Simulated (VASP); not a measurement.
# K8Sn7Sb8 (a cell with a defect) in VASP: single point with PBE

Aim: the single point of K8Sn7Sb8 (a cell with a defect) with PBE.

Program: VASP 6.6.1. These are calculated values, not measurements. Logs are shortened: lines on timing, memory, paths and dates and some standing lists are left out, and cuts for length are marked.

## Step 1: The cell of the first run

The cell holds a defect, 23 atoms: a = 8.773 Å, b = 8.773 Å, c = 13.251 Å, α = 90.00°, β = 90.00°, γ = 60.00°.

## Step 2: Single point, PBE

INCAR reads:

```
ALGO     = Normal         # electronic algorithm
EDIFF    = 1E-6           # SCF threshold, eV
ENCUT    = 400            # plane-wave cutoff, eV
GGA      = PE             # functional
GGA_COMPAT= F            
ISIF     = 2              # what is computed and relaxed
ISMEAR   = -1             # smearing method
LASPH    = T              # aspherical terms in the spheres
LCHARG   = T              # write CHGCAR
LELF     = T              # ELF
LREAL    = F              # projectors in reciprocal space
LVHAR    = T            
LWAVE    = F              # write WAVECAR
NBANDS   = 122            # bands
NELM     = 120            # most SCF steps
PREC     = Accurate       # precision mode
SIGMA    = 0.05           # smearing width, eV
```

KPOINTS reads:

```
k-points
0
Gamma
  2 2 1
```

POSCAR reads:

```
K8Sn7Sb8
1.0
    4.3865000000      7.5976400000      0.0000000000
   -4.3865000000      7.5976400000      0.0000000000
    0.0000000000      0.0000000000     13.2512620000
K Sn Sb
8 7 8
Direct
    0.0997055585      0.1781792847      0.6939434146
    0.3006688662      0.3222108701      0.2030737148
    0.2295648537      0.6660985366      0.7251584038
    0.3521362217      0.8479098453      0.1897921119
    0.6377982215      0.1483597170      0.6989467871
    0.7961629790      0.3235191855      0.1998606623
    0.6839023854      0.6741226066      0.7128196545
    0.8567136681      0.8310620096      0.1999984605
    0.0371672488      0.0202275475     -0.0057982402
   -0.0080527643     -0.0250211902      0.4980202640
   -0.0445525353      0.5136141123      0.0036936859
    0.0036553927      0.5035692192      0.4947453307
    0.6003649555      0.1492041212      0.0021127044
    0.4733213649     -0.0159315702      0.4995571743
    0.5168737345      0.4856629742      0.5004851613
    0.1399323197      0.1631275779      0.3905757052
    0.2789045815      0.3036929093      0.8812507065
    0.1907867056      0.6502794675      0.3841873325
    0.3784135307      0.9434647104      0.9139155954
    0.6500940604      0.1485194565      0.3955828509
    0.7717348679      0.3479322919      0.9012019384
    0.6694726300      0.6586904575      0.3840661365
    0.8714319997      0.8407275656      0.8889895166
```

Potentials or basis: VASP PAW PBE potentials, release 64 (K_sv, Sn_d, Sb).

The run is started by

```
$ cat potpaw_PBE.64/K_sv/POTCAR potpaw_PBE.64/Sn_d/POTCAR potpaw_PBE.64/Sb/POTCAR > POTCAR
$ mpirun -np 1 vasp_std > vasp.out
```

OUTCAR:

```text
EDIFF = 1E-6
   ENCUT = 400
   GGA = PE
   ISIF = 2
   ISMEAR = -1
   LASPH = T
   LREAL = F
   NELM = 120
   PREC = Accurate

 ion  position               nearest neighbor table
   1  0.100  0.178  0.694-  17 3.40  10 3.54  12 3.66  19 3.70  21 3.71
   2  0.301  0.322  0.203-  16 3.48  18 3.49  13 3.51  20 3.68  11 3.73
   3  0.230  0.666  0.725-  23 3.48  17 3.63  15 3.71
   4  0.352  0.848  0.190-   9 3.53  22 3.54  16 3.61  18 3.75  19 3.78
   5  0.638  0.148  0.699-  23 3.51  14 3.64  17 3.65  15 3.70  21 3.70
   6  0.796  0.324  0.200-  22 3.55  20 3.56  16 3.64   9 3.65  11 3.72
   7  0.684  0.674  0.713-  23 3.56  21 3.58  19 3.68  14 3.71  12 3.78
   8  0.857  0.831  0.200-  18 3.52  20 3.57  11 3.59  22 3.66  13 3.67
   9  0.037  0.020  0.994-  21 2.92  19 2.92  23 2.97  13 3.41   4 3.53   6 3.65
  10  0.992  0.975  0.498-  18 2.91  16 2.93  20 2.93   1 3.54
  11  0.955  0.514  0.004-  17 2.98  21 2.98  23 3.00   8 3.59   6 3.72   2 3.73
  12  0.004  0.504  0.495-  22 2.93  18 2.93  16 2.95   1 3.66   7 3.78
  13  0.600  0.149  0.002-  17 2.92  23 2.96  21 3.12   9 3.41  19 3.45   2 3.51   8 3.67
  14  0.473  0.984  0.500-  16 2.92  22 2.92  20 2.94   5 3.64   7 3.71
  15  0.517  0.486  0.500-  22 2.92  18 2.92  20 2.93   5 3.70   3 3.71
  16  0.140  0.163  0.391-  14 2.92  10 2.93  12 2.95   2 3.48   4 3.61   6 3.64
  17  0.279  0.304  0.881-  19 2.86  13 2.92  11 2.98   1 3.40   3 3.63   5 3.65
  18  0.191  0.650  0.384-  10 2.91  15 2.92  12 2.93   2 3.49   8 3.52   4 3.75
  19  0.378  0.943  0.914-  17 2.86   9 2.92  13 3.45   7 3.68   1 3.70   4 3.78
  20  0.650  0.149  0.396-  10 2.93  15 2.93  14 2.94   6 3.56   8 3.57   2 3.68
  21  0.772  0.348  0.901-   9 2.92  11 2.98  13 3.12   7 3.58   5 3.70   1 3.71
  22  0.669  0.659  0.384-  15 2.92  14 2.92  12 2.93   4 3.54   6 3.55   8 3.66
  23  0.871  0.841  0.889-  13 2.96   9 2.97  11 3.00   3 3.48   5 3.51   7 3.56

  LATTYP: Found a hexagonal cell.
 ALAT       =     8.7729992488
 C/A-ratio  =     1.5104597213

  Lattice vectors:

 A1 = (   4.3865000000,  -7.5976400000,   0.0000000000)
 A2 = (   4.3865000000,   7.5976400000,   0.0000000000)
 A3 = (   0.0000000000,   0.0000000000,  13.2512620000)

Analysis of symmetry for initial positions (statically):
=====================================================================
 Subroutine PRICEL returns:
 Original cell was already a primitive cell.

 Routine SETGRP: Setting up the symmetry group for a
 hexagonal supercell.

 Subroutine GETGRP returns: Found  1 space group operations
 (whereof  1 operations were pure point group operations)
 out of a pool of 24 trial point group operations.

The static configuration has the point symmetry C_1 .

Analysis of symmetry for dynamics (positions and initial velocities):
=====================================================================
 Subroutine PRICEL returns:
 Original cell was already a primitive cell.

 Routine SETGRP: Setting up the symmetry group for a
 hexagonal supercell.

 Subroutine GETGRP returns: Found  1 space group operations
 (whereof  1 operations were pure point group operations)
 out of a pool of 24 trial point group operations.

The dynamic configuration has the point symmetry C_1 .

 Subroutine INISYM returns: Found  1 space group operations
 (whereof  1 operations are pure point group operations),
 and found     1 'primitive' translations

----------------------------------------------------------------------------------------

                                     Primitive cell

  volume of cell :     883.2509

  direct lattice vectors                    reciprocal lattice vectors
     4.386500000  7.597640000  0.000000000     0.113986094  0.065809909  0.000000000
    -4.386500000  7.597640000  0.000000000    -0.113986094  0.065809909  0.000000000
     0.000000000  0.000000000 13.251262000     0.000000000  0.000000000  0.075464510

  length of vectors
     8.772999249  8.772999249 13.251262000     0.131619808  0.131619808  0.075464510

  position of ions in fractional coordinates (direct lattice)
     0.099705558  0.178179285  0.693943415
     0.300668866  0.322210870  0.203073715
     0.229564854  0.666098537  0.725158404
     0.352136222  0.847909845  0.189792112
     0.637798221  0.148359717  0.698946787
     0.796162979  0.323519185  0.199860662
[... 15 lines left out ...]
     0.669472630  0.658690458  0.384066137
     0.871432000  0.840727566  0.888989517

  ion indices of the primitive-cell ions
   primitive index   ion index
                 1           1
                 2           2
                 3           3
                 4           4
                 5           5
                 6           6
[... 15 lines left out ...]
                22          22
                23          23

----------------------------------------------------------------------------------------

 KPOINTS: k-points

Automatic generation of k-mesh.
 Grid dimensions read from file:
 generate k-points for:    2    2    1

 Generating k-lattice:

  Cartesian coordinates                     Fractional coordinates (reciprocal lattice)
     0.056993047  0.032904955  0.000000000     0.500000000  0.000000000  0.000000000
    -0.056993047  0.032904955  0.000000000     0.000000000  0.500000000  0.000000000
     0.000000000  0.000000000  0.075464510     0.000000000  0.000000000  1.000000000

  Length of vectors
     0.065809904  0.065809904  0.075464510

  Shift w.r.t. Gamma in fractional coordinates (k-lattice)
     0.000000000  0.000000000  0.000000000

 Subroutine IBZKPT returns following result:
 ===========================================

 Found      4 irreducible k-points:

 Following reciprocal coordinates:
            Coordinates               Weight
  0.000000  0.000000  0.000000      1.000000
  0.500000  0.000000  0.000000      1.000000
  0.500000  0.500000  0.000000      1.000000
  0.000000  0.500000  0.000000      1.000000
   k-points           NKPTS =      4   k-points in BZ     NKDIM =      4   number of bands    NBANDS=    122
   number of dos      NEDOS =    301   number of ions     NIONS =     23
   total plane-waves  NPLWV = 324000
   dimension x,y,z NGX =    60 NGY =   60 NGZ =   90
   dimension x,y,z NGXF=   120 NGYF=  120 NGZF=  180
   ions per type =               8   7   8
   NGX,Y,Z   is equivalent  to a cutoff of  11.37, 11.37, 11.29 a.u.
   NGXF,Y,Z  is equivalent  to a cutoff of  22.74, 22.74, 22.58 a.u.
 SYSTEM =  unknown system
   PREC   = accura    normal or accurate (medium, high low for compatibility)
   ISTART =      0    job   : 0-new  1-cont  2-samecut
   ICHARG =      2    charge: 1-file 2-atom 10-const
   ISPIN  =      1    spin polarized calculation?
   LNONCOLLINEAR =      F non collinear calculations
   LSORBIT =      F    spin-orbit coupling
   LASPH  =      T    aspherical Exc in radial PAW
   ENCUT  =  400.0 eV  29.40 Ry    5.42 a.u.  14.31 14.31 21.61*2*pi/ulx,y,z
   NELM   =    120;   NELMIN=  2; NELMDL= -5     # of ELM steps
   EDIFF  = 0.1E-05   stopping-criterion for ELM
   LREAL  =      F    real-space projection
[... 7 lines left out ...]
   TEBEG  =    0.0;   TEEND  =   0.0 temperature during run
   PSTRESS=    0.0 pullay stress
   NELECT =     210.0000    total number of electrons
   NUPDOWN=      -1.0000    fix difference up-down
   EMIN   =  10.00;   EMAX   =-10.00  energy-range for DOS
   EFERMI =   0.00;   METHOD = LEGACY
   ISMEAR =    -1;   SIGMA  =   0.05  broadening in eV -4-tet -1-fermi 0-gaus
   EFERMI_NEDOS =   21; number of points for ismear=-14 and -15
   IALGO  =     38    algorithm
   IMIX   =      4    mixing-type and parameters
     AMIX     =   0.40;   BMIX     =  1.00
     AMIX_MAG =   1.60;   BMIX_MAG =  1.00
  volume/ion in A,a.u.               =      38.40       259.15
  Fermi-wavevector in a.u.,A,eV,Ry     =   1.014191  1.916544 13.994736  1.028584
  Thomas-Fermi vector in A             =   2.147404
   LORBIT       =      0    0 simple, 1 ext, 2 COOP (PROOUT), +10 PAW based schemes
   GGA     = PE    functional components
   LHFCALC =     F    Hartree Fock is set to
   AEXX    =    0.0000 exact exchange contribution
   IVDW    =     0    specifies the selected vdW correction
   LEPSILON=     F    determine dielectric tensor
   LRPA    =     F    only Hartree local field effects (RPA)
 non-spin polarized calculation
  energy-cutoff  :      400.00
  volume of cell :      883.25
 maximum number of plane-waves:     16054
 NGX is ok and might be reduce to    60
   NGX = 29   NGY = 29   NGZ = 43

 number of electron     210.0000009 magnetization

 Free energy of the ion-electron system (eV)
  ---------------------------------------------------
  ext. energy  EPLUGINS =         0.00000000
  ---------------------------------------------------
  free energy    TOTEN  =       -74.68177776 eV

  energy without entropy =      -74.67721752  energy(sigma->0) =      -74.67949764

 E-fermi :   3.4954     XC(G=0):  -7.9618

 val. band max:        3.2876460763   @ k =   0.0000   0.0000   0.0000
 cond. band min:       3.7281449352   @ k =   0.0000   0.0000   0.0000
 fundamental gap:      0.4404988589
 Fermi energy:         3.4954454608

 k-point     1 :       0.0000    0.0000    0.0000
  band No.  band energies     occupation
      1     -28.0319      2.00000
      2     -28.0209      2.00000
      3     -27.9567      2.00000
      4     -27.8218      2.00000
      5     -27.8193      2.00000
      6     -27.7899      2.00000
[... 109 lines left out ...]
    116       5.1348      0.00000
    117       5.3569      0.00000

 k-point     2 :       0.5000    0.0000    0.0000
  band No.  band energies     occupation
      1     -28.0319      2.00000
      2     -28.0209      2.00000
      3     -27.9567      2.00000
      4     -27.8218      2.00000
      5     -27.8194      2.00000
      6     -27.7900      2.00000
[... 109 lines left out ...]
    116       5.4545      0.00000
    117       5.5979      0.00000

 k-point     3 :       0.5000    0.5000    0.0000
  band No.  band energies     occupation
      1     -28.0319      2.00000
      2     -28.0208      2.00000
      3     -27.9568      2.00000
      4     -27.8217      2.00000
      5     -27.8193      2.00000
      6     -27.7900      2.00000
[... 109 lines left out ...]
    116       5.3112      0.00000
    117       5.5583      0.00000

 k-point     4 :       0.0000    0.5000    0.0000
  band No.  band energies     occupation
      1     -28.0319      2.00000
      2     -28.0208      2.00000
      3     -27.9568      2.00000
      4     -27.8217      2.00000
      5     -27.8193      2.00000
      6     -27.7900      2.00000
[... 109 lines left out ...]
    116       5.3686      0.00000
    117       5.5023      0.00000
 [bands above 117 left out]

------------------------ aborting loop because EDIFF is reached ----------------------------------------

  FORCE on cell =-STRESS in cart. coord.  units (eV):
  Direction    XX          YY          ZZ          XY          YZ          ZX
  --------------------------------------------------------------------------------------
  -------------------------------------------------------------------------------------
  Total        4.4381631      4.4869838     -1.5186543      1.5082013      0.4612253     -0.1480361
  in kB        8.0506279      8.1391865     -2.7547705      2.7358092      0.8366420     -0.2685309
  external PRESSURE =       4.4783480 kB  Pullay stress =       0.0000000 kB

 VOLUME and BASIS-vectors are now :
 -----------------------------------------------------------------------------
  energy-cutoff  :      400.00
  volume of cell :      883.25
      direct lattice vectors                 reciprocal lattice vectors
     4.386500000  7.597640000  0.000000000     0.113986094  0.065809909  0.000000000
    -4.386500000  7.597640000  0.000000000    -0.113986094  0.065809909  0.000000000
     0.000000000  0.000000000 13.251262000     0.000000000  0.000000000  0.075464510

 POSITION                                       TOTAL-FORCE (eV/Angst)
 -----------------------------------------------------------------------------------
     -0.34422      2.11127      9.19563         0.055086      0.020291      0.007042
     -0.09449      4.73242      2.69098        -0.013056      0.012065     -0.004086
     -1.91486      6.80493      9.60926        -0.044379     -0.033259      0.010322
     -2.17471      9.11752      2.51499         0.028708     -0.049260      0.013239
      2.14692      5.97294      9.26193        -0.037782      0.032300     -0.004258
      2.07325      8.50694      2.64841         0.022579      0.032631     -0.006275
[... 15 lines left out ...]
      0.04730     10.09091      5.08936         0.000961      0.016601     -0.007422
      0.13469     13.00837     11.78023        -0.060445     -0.021910      0.013758
 -----------------------------------------------------------------------------------
    total drift:                                0.000221      0.000000     -0.003142

  FREE ENERGIE OF THE ION-ELECTRON SYSTEM (eV)
  ---------------------------------------------------
  free  energy   TOTEN  =       -74.6817777592 eV

  energy  without entropy=      -74.6772175217  energy(sigma->0) =      -74.67949764
```

Wall time 20 min (1 thread of Intel Xeon 8259CL, shared host); peak memory 0.76 GiB.

Results:

* Free energy: -74.6818 eV
* Pressure: 0.4 GPa
* Largest force: 0.175 eV/Å
* Band gap on the k mesh: 0.44 eV

Forces in eV/Å, atoms in the order of the input:
```
K    0.055  0.020  0.007
K   -0.013  0.012 -0.004
K   -0.044 -0.033  0.010
K    0.029 -0.049  0.013
K   -0.038  0.032 -0.004
K    0.023  0.033 -0.006
K    0.025  0.000 -0.017
K   -0.034  0.000  0.002
Sn   0.028 -0.042  0.014
Sn  -0.022  0.025  0.015
Sn   0.005  0.012  0.006
Sn   0.016 -0.030  0.019
Sn  -0.027 -0.004  0.033
Sn   0.013  0.031  0.002
Sn  -0.027 -0.003 -0.005
Sb   0.024  0.011 -0.020
Sb  -0.067  0.057 -0.025
Sb  -0.031 -0.012 -0.007
Sb   0.121 -0.125 -0.020
Sb  -0.015  0.014 -0.012
Sb   0.040  0.056 -0.008
Sb   0.001  0.017 -0.007
Sb  -0.060 -0.022  0.014
```

Caveat: the k points lie up to 0.47 Å⁻¹ apart; spin-orbit coupling is left out, which moves the levels of the heavy elements.
